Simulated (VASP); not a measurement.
# O (R-3m) in VASP: single point with LDA

Aim: the single point of O with LDA.

Program: VASP 6.6.1. These are calculated values, not measurements. Logs are shortened: lines on timing, memory, paths and dates and some standing lists are left out, and cuts for length are marked.

### Step 1. The cell of the first run

It takes space group R-3m (No. 166, trigonal). The conventional cell has a = 2.995 Å, b = 2.995 Å, c = 20.945 Å, α = 90.00°, β = 90.00°, γ = 120.00°. Within 3.4 Å of O (site symmetry 3m) lie 9 O at 2.60 to 2.99 Å.

### Step 2. Single point, LDA

Input file INCAR:

```
SYSTEM = O
PREC     = Accurate       ! precision mode
ENCUT    = 600            ! plane-wave cutoff, eV
EDIFF    = 1E-6           ! SCF threshold, eV
ISMEAR   = 0              ! smearing method
SIGMA    = 0.3            ! smearing width, eV
LREAL    = .False.        ! projectors in reciprocal space
LASPH    = .True.         ! aspherical terms in the spheres
NELM     = 120            ! most SCF steps
ALGO     = Normal         ! electronic algorithm
ISIF     = 2              ! what is computed and relaxed
LWAVE    = .False.        ! write WAVECAR
LCHARG   = .False.        ! write CHGCAR
GGA      = CA             ! functional
NBANDS   = 13             ! bands
GGA_COMPAT= .False.
```

Input file KPOINTS:

```
regular mesh
0
Gamma
  7 7 7
  0 0 0
```

Input file POSCAR:

```
O
1.0
    1.4973312000      0.8644845700      6.9815443900
   -1.4973312000      0.8644845700      6.9815443900
    0.0000000000     -1.7289691400      6.9815443900
O
2
Direct
    0.6204670000      0.6204670000      0.6204670000
    0.3795330000      0.3795330000      0.3795330000
```

Potentials or basis: VASP PAW LDA potentials, release 64 (O).

On the command line:

```console
$ cat potpaw_LDA.64/O/POTCAR > POTCAR
$ mpirun -np 1 vasp_std > vasp.out
```

OUTCAR:

```text
SYSTEM = O
   PREC = Accurate
   ENCUT = 600
   EDIFF = 1E-6
   ISMEAR = 0
   LREAL = .False.
   LASPH = .True.
   NELM = 120
   ISIF = 2
   GGA = CA

 ion  position               nearest neighbor table
   1  0.620  0.620  0.620-
   2  0.380  0.380  0.380-

  LATTYP: Found a trigonal (rhomboedric) cell.
 ALAT       =     7.1924471749
 COS(alpha) =     0.9133213016

  Lattice vectors:

 A1 = (   1.4973312000,   0.8644845700,   6.9815443900)
 A2 = (  -1.4973312000,   0.8644845700,   6.9815443900)
 A3 = (   0.0000000000,  -1.7289691400,   6.9815443900)

Analysis of symmetry for initial positions (statically):
=====================================================================
 Subroutine PRICEL returns:
 Original cell was already a primitive cell.

 Routine SETGRP: Setting up the symmetry group for a
 trigonal (rhombohedral) supercell.

 Subroutine GETGRP returns: Found 12 space group operations
 (whereof 12 operations were pure point group operations)
 out of a pool of 12 trial point group operations.

The static configuration has the point symmetry D_3d.

Analysis of symmetry for dynamics (positions and initial velocities):
=====================================================================
 Subroutine PRICEL returns:
 Original cell was already a primitive cell.

 Routine SETGRP: Setting up the symmetry group for a
 trigonal (rhombohedral) supercell.

 Subroutine GETGRP returns: Found 12 space group operations
 (whereof 12 operations were pure point group operations)
 out of a pool of 12 trial point group operations.

The dynamic configuration has the point symmetry D_3d.

 Subroutine INISYM returns: Found 12 space group operations
 (whereof 12 operations are pure point group operations),
 and found     1 'primitive' translations

----------------------------------------------------------------------------------------

                                     Primitive cell

  volume of cell :      54.2223

  direct lattice vectors                    reciprocal lattice vectors
     1.497331200  0.864484570  6.981544390     0.333927457  0.192793108  0.047744928
    -1.497331200  0.864484570  6.981544390    -0.333927457  0.192793108  0.047744928
     0.000000000 -1.728969140  6.981544390     0.000000000 -0.385586215  0.047744928

  length of vectors
     7.192447175  7.192447175  7.192447174     0.388530960  0.388530960  0.388530961

  position of ions in fractional coordinates (direct lattice)
     0.620467000  0.620467000  0.620467000
     0.379533000  0.379533000  0.379533000

  ion indices of the primitive-cell ions
   primitive index   ion index
                 1           1
                 2           2

----------------------------------------------------------------------------------------

 KPOINTS: regular mesh

Automatic generation of k-mesh.
 Grid dimensions read from file:
 generate k-points for:    7    7    7

 Generating k-lattice:

  Cartesian coordinates                     Fractional coordinates (reciprocal lattice)
     0.047703922  0.027541873  0.006820704     0.142857143  0.000000000  0.000000000
    -0.047703922  0.027541873  0.006820704     0.000000000  0.142857143  0.000000000
     0.000000000 -0.055083745  0.006820704     0.000000000  0.000000000  0.142857143

  Length of vectors
     0.055504423  0.055504423  0.055504423

  Shift w.r.t. Gamma in fractional coordinates (k-lattice)
     0.000000000  0.000000000  0.000000000

 Subroutine IBZKPT returns following result:
 ===========================================

 Found     44 irreducible k-points:

 Following reciprocal coordinates:
            Coordinates               Weight
  0.000000  0.000000  0.000000      1.000000
  0.142857 -0.000000  0.000000      6.000000
  0.285714  0.000000  0.000000      6.000000
  0.428571 -0.000000  0.000000      6.000000
  0.142857  0.142857  0.000000      6.000000
  0.285714  0.142857  0.000000     12.000000
[... 16 lines left out ...]
  0.285714  0.285714  0.142857      6.000000
  0.428571  0.285714  0.142857     12.000000
 [... further k-points ...]
   k-points           NKPTS =     44   k-points in BZ     NKDIM =     44   number of bands    NBANDS=     13
   number of dos      NEDOS =    301   number of ions     NIONS =      2
   total plane-waves  NPLWV = 216000
   dimension x,y,z NGX =    60 NGY =   60 NGZ =   60
   dimension x,y,z NGXF=   120 NGYF=  120 NGZF=  120
   ions per type =               2
   NGX,Y,Z   is equivalent  to a cutoff of  13.87, 13.87, 13.87 a.u.
   NGXF,Y,Z  is equivalent  to a cutoff of  27.74, 27.74, 27.74 a.u.
 SYSTEM =  O
   PREC   = accura    normal or accurate (medium, high low for compatibility)
   ISTART =      0    job   : 0-new  1-cont  2-samecut
   ICHARG =      2    charge: 1-file 2-atom 10-const
   ISPIN  =      1    spin polarized calculation?
   LNONCOLLINEAR =      F non collinear calculations
   LSORBIT =      F    spin-orbit coupling
   LASPH  =      T    aspherical Exc in radial PAW
   ENCUT  =  600.0 eV  44.10 Ry    6.64 a.u.  14.37 14.37 14.37*2*pi/ulx,y,z
   NELM   =    120;   NELMIN=  2; NELMDL= -5     # of ELM steps
   EDIFF  = 0.1E-05   stopping-criterion for ELM
   LREAL  =      F    real-space projection
   EDIFFG = 0.1E-04   stopping-criterion for IOM
   NSW    =      0    number of steps for IOM
   IBRION =     -1    ionic relax: 0-MD 1-quasi-New 2-CG
   NFREE  =      0    steps in history (QN), initial steepest desc. (CG)
   ISIF   =      2    stress and relaxation
   ISYM   =      2    0-nonsym 1-usesym 2-fastsym
   POTIM  = 0.5000    time-step for ionic-motion
   TEBEG  =    0.0;   TEEND  =   0.0 temperature during run
   PSTRESS=    0.0 pullay stress
   NELECT =      12.0000    total number of electrons
   NUPDOWN=      -1.0000    fix difference up-down
   EMIN   =  10.00;   EMAX   =-10.00  energy-range for DOS
   EFERMI =   0.00;   METHOD = LEGACY
   ISMEAR =     0;   SIGMA  =   0.30  broadening in eV -4-tet -1-fermi 0-gaus
   EFERMI_NEDOS =   21; number of points for ismear=-14 and -15
   IALGO  =     38    algorithm
   IMIX   =      4    mixing-type and parameters
     AMIX     =   0.40;   BMIX     =  1.00
     AMIX_MAG =   1.60;   BMIX_MAG =  1.00
  volume/ion in A,a.u.               =      27.11       182.96
  Fermi-wavevector in a.u.,A,eV,Ry     =   0.990245  1.871292 13.341669  0.980585
  Thomas-Fermi vector in A             =   2.121901
   LORBIT       =      0    0 simple, 1 ext, 2 COOP (PROOUT), +10 PAW based schemes
   GGA     = CA    functional components
   LHFCALC =     F    Hartree Fock is set to
   AEXX    =    0.0000 exact exchange contribution
   IVDW    =     0    specifies the selected vdW correction
   LEPSILON=     F    determine dielectric tensor
   LRPA    =     F    only Hartree local field effects (RPA)
 non-spin polarized calculation
 Gauss-broadening in eV      SIGMA  =   0.30
  energy-cutoff  :      600.00
  volume of cell :       54.22
 maximum number of plane-waves:      1827
 NGX is ok and might be reduce to    60

 number of electron      11.9999999 magnetization

 Free energy of the ion-electron system (eV)
  ---------------------------------------------------
  ext. energy  EPLUGINS =         0.00000000
  ---------------------------------------------------
  free energy    TOTEN  =        -3.33023494 eV

  energy without entropy =       -3.00715808  energy(sigma->0) =       -3.16869651

 E-fermi :  -6.2388     XC(G=0):  -6.3559

 val. band max:       -6.2400977925   @ k =   0.2857   0.2857   0.2857
 cond. band min:      -6.2368079385   @ k =  -0.2857   0.2857   0.0000
 fundamental gap:      0.0032898540
 Fermi energy:        -6.2387901216

 k-point     1 :       0.0000    0.0000    0.0000
  band No.  band energies     occupation
      1     -22.2045      2.00000
      2     -21.2281      2.00000
      3      -7.9754      2.00000
      4      -6.2100      0.89215
      5      -6.1739      0.75986
      6      -6.1739      0.75986
      7      -5.7883      0.03372
      8      -5.7883      0.03372
      9       1.7526      0.00000
     10       5.3221      0.00000
     11       6.3552      0.00000
     12      11.0615      0.00000
     13      13.9581      0.00000

 k-point     2 :       0.1429   -0.0000    0.0000
  band No.  band energies     occupation
      1     -22.0861      2.00000
      2     -21.1859      2.00000
      3      -7.8859      2.00000
      4      -6.7866      1.99018
      5      -6.2855      1.17443
      6      -6.1358      0.62720
      7      -5.9225      0.13594
      8      -5.8097      0.04309
      9       2.2574      0.00000
     10       5.6804      0.00000
     11       6.9164      0.00000
     12      11.4580      0.00000
     13      13.7188      0.00000

 k-point     3 :       0.2857    0.0000    0.0000
  band No.  band energies     occupation
      1     -21.7881      2.00000
      2     -21.1096      2.00000
      3      -7.8218      2.00000
      4      -7.5544      2.00000
      5      -6.6066      1.91702
      6      -6.5066      1.79318
      7      -5.9333      0.14989
      8      -5.8805      0.09123
      9       3.6091      0.00000
     10       6.7014      0.00000
     11       8.2380      0.00000
     12      11.5607      0.00000
     13      11.9786      0.00000

 k-point     4 :       0.4286   -0.0000    0.0000
  band No.  band energies     occupation
      1     -21.4827      2.00000
      2     -21.1004      2.00000
      3      -8.2337      2.00000
      4      -7.8870      2.00000
      5      -6.6665      1.95623
      6      -6.5531      1.86157
      7      -6.1062      0.53204
      8      -5.9480      0.17047
      9       5.6577      0.00000
     10       8.0823      0.00000
     11       8.4682      0.00000
     12       9.3007      0.00000
     13      10.8781      0.00000

 k-point     5 :       0.1429    0.1429    0.0000
  band No.  band energies     occupation
      1     -22.0860      2.00000
      2     -21.1859      2.00000
      3      -7.8844      2.00000
      4      -6.7862      1.99014
      5      -6.2856      1.17471
      6      -6.1397      0.64028
      7      -5.9217      0.13493
      8      -5.8096      0.04306
      9       2.2762      0.00000
     10       5.5709      0.00000
     11       7.0384      0.00000
     12      11.3319      0.00000
     13      13.8493      0.00000
[... 257 lines left out ...]
 k-point    22 :      -0.1429    0.1429    0.1429
  band No.  band energies     occupation
      1     -21.7881      2.00000
      2     -21.1096      2.00000
      3      -7.8232      2.00000
      4      -7.5498      2.00000
      5      -6.6118      1.92133
      6      -6.5067      1.79330
      7      -5.9323      0.14857
      8      -5.8804      0.09111
      9       3.6184      0.00000
     10       6.7951      0.00000
     11       8.0350      0.00000
     12      11.7205      0.00000
     13      12.1100      0.00000

 k-point    23 :       0.2857    0.2857    0.1429
  band No.  band energies     occupation
      1     -22.0858      2.00000
      2     -21.1862      2.00000
      3      -7.8756      2.00000
      4      -6.7920      1.99089
      5      -6.2857      1.17503
      6      -6.1413      0.64577
      7      -5.9275      0.14231
      8      -5.8095      0.04300
      9       2.3783      0.00000
     10       5.1030      0.00000
     11       7.6745      0.00000
     12      10.6522      0.00000
     13      14.4809      0.00000

 k-point    24 :       0.4286    0.2857    0.1429
  band No.  band energies     occupation
      1     -21.8767      2.00000
      2     -21.1271      2.00000
      3      -7.7869      2.00000
      4      -7.2769      2.00000
      5      -6.7662      1.98709
      6      -6.2332      0.97888
      7      -5.9555      0.18178
      8      -5.9045      0.11502
      9       3.2707      0.00000
     10       5.9072      0.00000
     11       8.6261      0.00000
     12      10.9087      0.00000
     13      12.8504      0.00000

 [... further k-points ...]
[... 5 lines left out ...]
  --------------------------------------------------------------------------------------
  -------------------------------------------------------------------------------------
  Total       -3.6212633     -3.6212633     -4.3906700      0.0000000      0.0000000      0.0000000
  in kB     -107.0022264   -107.0022261   -129.7368972      0.0000000      0.0000000      0.0000000
  external PRESSURE =    -114.5804499 kB  Pullay stress =       0.0000000 kB

 VOLUME and BASIS-vectors are now :
 -----------------------------------------------------------------------------
  energy-cutoff  :      600.00
  volume of cell :       54.22
      direct lattice vectors                 reciprocal lattice vectors
     1.497331200  0.864484570  6.981544390     0.333927457  0.192793108  0.047744928
    -1.497331200  0.864484570  6.981544390    -0.333927457  0.192793108  0.047744928
     0.000000000 -1.728969140  6.981544390     0.000000000 -0.385586215  0.047744928

 POSITION                                       TOTAL-FORCE (eV/Angst)
 -----------------------------------------------------------------------------------
      0.00000      0.00000     12.99545         0.000000      0.000000      2.240484
      0.00000      0.00000      7.94918         0.000000     -0.000000     -2.240484
 -----------------------------------------------------------------------------------
    total drift:                                0.000000     -0.000000      0.000000

  FREE ENERGIE OF THE ION-ELECTRON SYSTEM (eV)
  ---------------------------------------------------
  free  energy   TOTEN  =        -3.3302349444 eV

  energy  without entropy=       -3.0071580816  energy(sigma->0) =       -3.16869651
```

Run time: 2.5 min. Hardware: 1 thread of Intel Xeon 8481C, shared host; peak memory 0.33 GiB.

What came out:

```
Free energy            : -3.3302 eV
Pressure               : -11.5 GPa
Largest force          : 2.240 eV/Å
Band gap on the k mesh : zero (bands 6 and 7 overlap by 0.10 eV)
```

Forces on the atoms (eV/Å):
```
O    0.000  0.000  2.240
O    0.000  0.000 -2.240
```

Stress tensor (GPa, compression positive):
```
-10.70   0.00   0.00
  0.00 -10.70   0.00
  0.00   0.00 -12.97
```

Caveat: the cell stands under tension; so wide a smearing shifts energies and pressures; the nearest neighbours stand farther apart than a usual bond; forces of over 1 eV/Å act on the atoms, so gaps and moduli don't describe the material at rest.
